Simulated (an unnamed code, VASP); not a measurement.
Two plane-wave programs on KCl

Contents of POSCAR:

```
KCl
1.0
    0.0000000000      3.1758510000      3.1758510000
    3.1758510000      0.0000000000      3.1758510000
    3.1758510000      3.1758510000      0.0000000000
K Cl
1 1
Direct
    0.0000000000      0.0000000000      0.0000000000
    0.5000000000      0.5000000000      0.5000000000
```

Contents of INCAR.step1:

```
SYSTEM = KCl
ALGO = Normal ; EDIFF = 1E-5
ENCUT = 550 ; GGA = PE
GGA_COMPAT = .False. ; ISMEAR = -1
LASPH = .True. ; LCHARG = .False.
LREAL = .False. ; LWAVE = .True.
NBANDS = 15 ; NELM = 120
PREC = Accurate ; SIGMA = 0.1
```

The input INCAR.step2:

```
SYSTEM = KCl
ALGO = Normal ; EDIFF = 1E-6
ENCUT = 550 ; GGA_COMPAT = .False.
ISIF = 2 ; ISMEAR = -1
ISTART = 1 ; LASPH = .True.
LCHARG = .False. ; LMIXTAU = .True.
LREAL = .False. ; LWAVE = .False.
METAGGA = R2SCAN ; NBANDS = 15
NELM = 120 ; PREC = Accurate
SIGMA = 0.1
```

The input KPOINTS:

```
k-points
0
Gamma
  7 7 7
  0 0 0
```

Input for the unnamed code:

```yaml
crystal:
  lattice:
    - [0.0, 3.175851, 3.175851]
    - [3.175851, 0.0, 3.175851]
    - [3.175851, 3.175851, 0.0]
  atoms:
    - { symbol: K, position: [0.0, 0.0, 0.0] }
    - { symbol: Cl, position: [0.5, 0.5, 0.5] }
  symmetry: { tolerance: 0.0003 }
kpoints:
  mp_grid: { grid: [7, 7, 7], shift: [0, 0, 0] }
  band_path:
    path:
      - [0.0, 0.0, 0.0]
      - [0.5, 0.0, 0.5]
      - [0.625, 0.25, 0.625]
      - [0.375, 0.375, 0.75]
      - [0.0, 0.0, 0.0]
      - [0.5, 0.5, 0.5]
      - [0.5, 0.25, 0.75]
      - [0.5, 0.0, 0.5]
    npoints: 8
magnetization:
  spin_polarized: false
scf:
  occupations: { method: fermi_dirac }
  lower_state_search: "off"
  max_iter: 200
hamiltonian:
  pseudopotentials: { kind: paw }
  xc: r2scan
basis:
  ecutwfc: 500
  fft_grid_basis: typed
output:
  forces: true
  stress: true
  eigenvalues: true
  bader: true
  populations: true
  elf: true
  write_potential: true
  volumetric_format: npy
  dos:
    e_range: [-12, 8]
    de: 0.05
    projected: { site_lists: { Cl: [Cl], K: [K] } }
checkpoint:
  read: saved_state
```

Alike in both runs: task single point; functional r2SCAN; k mesh 7 × 7 × 7; no spin polarisation.

|  | VASP | unnamed code |
| --- | --- | --- |
| version | VASP 6.6.1 | unnamed code |
| potentials or method | VASP PAW PBE potentials, release 64 (K_sv, Cl), cutoff 550 eV | PAW plane waves |
| occupations | fermi-dirac, width 0.1 eV | fermi-dirac |
| valence electrons in the cell | 16 | 16 |

|  | VASP | unnamed code | unnamed code less VASP |
| --- | --- | --- | --- |
| gap on the k mesh at the Fermi level (eV) | 5.73 | 5.73 | -0.004 |
| pressure (GPa) | -0.5 | -0.5 | +0.01 |

VASP's potentials were made for PBE, not for r2SCAN.
